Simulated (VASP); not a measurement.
# CdTe (P6_3/mmc) in VASP: settings compared, part 2 of 2

VASP 6.6.1. Earlier steps stand in the parts before.

## Step 3: Single point, PBEsol

This run uses another cell than the first one, of 32.81 Å³/atom.

Input file INCAR:

```
PREC = Accurate
ENCUT = 520
EDIFF = 1E-7
ISMEAR = -1
SIGMA = 0.02
LREAL = F
LASPH = T
NELM = 60
ALGO = Normal
ISIF = 2
LWAVE = F
LCHARG = F
GGA = PS
NBANDS = 26
```

Input file KPOINTS:

```
regular mesh
0
Gamma
  6 6 4
```

Input file POSCAR:

```
CdTe
1.0
    4.8668303305      0.0000000000      0.0000000000
   -2.4334151652      4.2147987021      0.0000000000
    0.0000000000      0.0000000000      6.3977942267
Cd Te
2 2
Direct
    0.3333333333      0.6666666667      0.2500000000
    0.6666666667      0.3333333333      0.7500000000
    0.6666666667      0.3333333333      0.2500000000
    0.3333333333      0.6666666667      0.7500000000
```

Potentials or basis: VASP PAW PBE potentials, release 64 (Cd, Te).

Started as:

```bash
$ cat potpaw_PBE.64/Cd/POTCAR potpaw_PBE.64/Te/POTCAR > POTCAR
$ mpirun -np 1 vasp_std > vasp.out
```

OUTCAR:

```text
PREC = Accurate
   ENCUT = 520
   EDIFF = 1E-7
   ISMEAR = -1
   LREAL = F
   LASPH = T
   NELM = 60
   ISIF = 2
   GGA = PS

 ion  position               nearest neighbor table
   1  0.333  0.667  0.250-   3 2.81   3 2.81   3 2.81   4 3.20   4 3.20
   2  0.667  0.333  0.750-   4 2.81   4 2.81   4 2.81   3 3.20   3 3.20
   3  0.667  0.333  0.250-   1 2.81   1 2.81   1 2.81   2 3.20   2 3.20
   4  0.333  0.667  0.750-   2 2.81   2 2.81   2 2.81   1 3.20   1 3.20

  LATTYP: Found a hexagonal cell.
 ALAT       =     4.8668303305
 C/A-ratio  =     1.3145710436

  Lattice vectors:

 A1 = (   4.8668303305,   0.0000000000,   0.0000000000)
 A2 = (  -2.4334151652,   4.2147987021,   0.0000000000)
 A3 = (   0.0000000000,   0.0000000000,   6.3977942267)

Analysis of symmetry for initial positions (statically):
=====================================================================
 Subroutine PRICEL returns:
 Original cell was already a primitive cell.

 Routine SETGRP: Setting up the symmetry group for a
 hexagonal supercell.

[... 164 lines left out ...]

  energy without entropy =      -10.41655159  energy(sigma->0) =      -10.41702410

 E-fermi :   2.6595     XC(G=0):  -8.9570

 val. band max:        2.6541589435   @ k =   0.0000   0.0000   0.0000
 cond. band min:       2.6708872865   @ k =   0.3333   0.3333   0.5000
 fundamental gap:      0.0167283430
 Fermi energy:         2.6594897215

 k-point     1 :       0.0000    0.0000    0.0000
  band No.  band energies     occupation
      1      -8.7703      2.00000
      2      -8.1018      2.00000
      3      -5.8357      2.00000
      4      -5.8357      2.00000
      5      -5.8282      2.00000
      6      -5.8282      2.00000
[... 598 lines left out ...]
     25       8.3875      0.00000
     26       8.3875      0.00000

------------------------ aborting loop because EDIFF is reached ----------------------------------------

  FORCE on cell =-STRESS in cart. coord.  units (eV):
  Direction    XX          YY          ZZ          XY          YZ          ZX
  --------------------------------------------------------------------------------------
  -------------------------------------------------------------------------------------
  Total        0.1786418      0.1786418      0.1148516      0.0000000      0.0000000      0.0000000
  in kB        2.1809231      2.1809231      1.4021501      0.0000000      0.0000000      0.0000000
  external PRESSURE =       1.9213321 kB  Pullay stress =       0.0000000 kB

 VOLUME and BASIS-vectors are now :
 -----------------------------------------------------------------------------
  energy-cutoff  :      520.00
  volume of cell :      131.24
      direct lattice vectors                 reciprocal lattice vectors
     4.866830331  0.000000000  0.000000000     0.205472542  0.118629627  0.000000000
    -2.433415165  4.214798702  0.000000000     0.000000000  0.237259255  0.000000000
     0.000000000  0.000000000  6.397794227     0.000000000  0.000000000  0.156303870

 POSITION                                       TOTAL-FORCE (eV/Angst)
 -----------------------------------------------------------------------------------
     -0.00000      2.80987      1.59945         0.000000     -0.000000      0.000000
      2.43342      1.40493      4.79835         0.000000      0.000000      0.000000
      2.43342      1.40493      1.59945        -0.000000      0.000000      0.000000
     -0.00000      2.80987      4.79835         0.000000      0.000000      0.000000
 -----------------------------------------------------------------------------------
    total drift:                               -0.000000      0.000000     -0.000000

  FREE ENERGIE OF THE ION-ELECTRON SYSTEM (eV)
  ---------------------------------------------------
  free  energy   TOTEN  =       -10.4174966090 eV

  energy  without entropy=      -10.4165515923  energy(sigma->0) =      -10.41702410
```

stdout:

```text
POSCAR found type information on POSCAR CdTe
 POSCAR found :  2 types and       4 ions
 scaLAPACK will be used
 -----------------------------------------------------------------------------
|                                                                             |
|                                                                             |
|     You enforced a specific xc type in the INCAR file but a different       |
|     I HOPE YOU KNOW WHAT YOU ARE DOING!                                     |
|                                                                             |
 -----------------------------------------------------------------------------

 LDA part: xc-table for (Slater+PW92), standard interpolation
 POSCAR, INCAR and KPOINTS ok, starting setup
 FFT: planning ... GRIDC
 FFT: planning ... GRID_SOFT
 FFT: planning ... GRID
 WAVECAR not read
 entering main loop
```

It took 1.9 min on 1 thread of Intel Xeon 8259CL, shared host; peak memory 0.27 GiB.

What came out:

```yaml
Free_energy: -10.4175 eV
Pressure: 0.2 GPa
Band_gap_on_the_k_mesh: zero (bands 18 and 19 overlap by 0.20 eV)
```

Levels at points of the mesh, in eV from the Fermi level:
```
           k point  band 14  band 15  band 16  band 17  band 18  band 19  band 20  band 21  band 22  band 23
(0.00, 0.00, 0.00)    -1.54    -1.54    -0.72    -0.39    -0.39    -0.01     0.48     3.75     3.75     5.34
(0.50, 0.00, 0.00)    -3.79    -2.63    -2.59    -1.42    -1.16     0.90     2.72     4.90     6.06     6.57
(0.00, 0.00, 0.50)    -2.37    -0.97    -0.97    -0.97    -0.97     1.35     1.35     4.07     4.07     4.07
(0.50, 0.00, 0.50)    -4.79    -1.96    -1.96    -0.46    -0.46     2.37     2.37     3.46     3.46     6.87
```

Caveat: semilocal functionals underestimate gaps, and a narrow one can read as zero; the PAW data sets were made with another functional, which shifts forces and pressure a little; spin-orbit coupling is left out, which moves the levels of the heavy elements.

## Step 4: Single point, PBE

This run uses another cell than the first one, of 34.20 Å³/atom.

Input file INCAR:

```
  PREC = Accurate
  ENCUT = 520
  EDIFF = 1E-6
  ISMEAR = -1
  SIGMA = 0.02
  LREAL = False
  LASPH = True
  NELM = 100
  ALGO = Normal
  ISIF = 2
  LWAVE = False
  LCHARG = False
  GGA = PE
  NBANDS = 26
```

KPOINTS is that of step 3.

Input file POSCAR:

```
CdTe
1.0
    4.8840758523      0.0000000000      0.0000000000
   -2.4420379261      4.2297337621      0.0000000000
    0.0000000000      0.0000000000      6.6222453900
Cd Te
2 2
Direct
    0.3333333333      0.6666666667      0.2500000000
    0.6666666667      0.3333333333      0.7500000000
    0.6666666667      0.3333333333      0.2500000000
    0.3333333333      0.6666666667      0.7500000000
```

Started as:

```bash
$ cat potpaw_PBE.64/Cd/POTCAR potpaw_PBE.64/Te/POTCAR > POTCAR
$ mpirun -np 1 vasp_std > vasp.out
```

Wall time 89 s (1 thread of Intel Xeon 8259CL, shared host); peak memory 0.27 GiB.

Results (log left out):

```
Free energy            : -9.0203 eV
Pressure               : 1.1 GPa
Band gap on the k mesh : 0.03 eV (least direct gap 0.49 eV)
```

Stress tensor (GPa, compression positive):
```
1.36 0.00 0.00
0.00 1.36 0.00
0.00 0.00 0.62
```

Levels at points of the mesh, in eV from the valence-band top:
| k point | band 15 | band 16 | band 17 | band 18 | band 19 | band 20 | band 21 | band 22 |
| --- | --- | --- | --- | --- | --- | --- | --- | --- |
| (0.00, 0.00, 0.00) | -1.28 | -0.43 | -0.31 | -0.31 | 0.18 | 0.53 | 4.01 | 4.01 |
| (0.50, 0.00, 0.00) | -2.32 | -2.23 | -1.10 | -1.09 | 1.22 | 2.75 | 4.95 | 6.27 |
| (0.00, 0.00, 0.50) | -0.81 | -0.81 | -0.81 | -0.81 | 1.32 | 1.32 | 4.32 | 4.32 |
| (0.50, 0.00, 0.50) | -1.76 | -1.76 | -0.38 | -0.38 | 2.43 | 2.43 | 3.52 | 3.52 |

Caveat: the smearing spreads over this small gap; semilocal functionals underestimate gaps, and a narrow one can read as zero; spin-orbit coupling is left out, which moves the levels of the heavy elements. A k mesh can miss the band edges.

## Step 5: The runs side by side

```csv
level,potentials or basis,cell,gap on the mesh (eV),pressure (GPa)
LDA,"VASP PAW LDA potentials, release 64 (Cd, Te)","a = 4.812, b = 4.812, c = 6.305 Å, angles 90.0, 90.0, 120.0°, 4 atoms",none,0.3
PBEsol,"VASP PAW PBE potentials, release 64 (Cd, Te)","a = 4.867, b = 4.867, c = 6.398 Å, angles 90.0, 90.0, 120.0°, 4 atoms",none,0.2
PBE,"VASP PAW PBE potentials, release 64 (Cd, Te)","a = 4.884, b = 4.884, c = 6.622 Å, angles 90.0, 90.0, 120.0°, 4 atoms",0.03,1.1
```

Alike in all rows: task single point; no spin polarisation; k mesh 6 × 6 × 4; cutoff (eV) 520; smearing fermi-dirac 0.02 eV.

Caveats: semilocal functionals underestimate gaps, and a narrow one can read as zero; spin-orbit coupling is left out, which moves the levels of the heavy elements; the PAW data sets were made with another functional, which shifts forces and pressure a little (at least some runs); the smearing spreads over this small gap (at least some runs).

Absolute energies hang on the potentials; compare differences alone.

The gap in the log of VASP goes by the Fermi energy; the results here count the filled bands.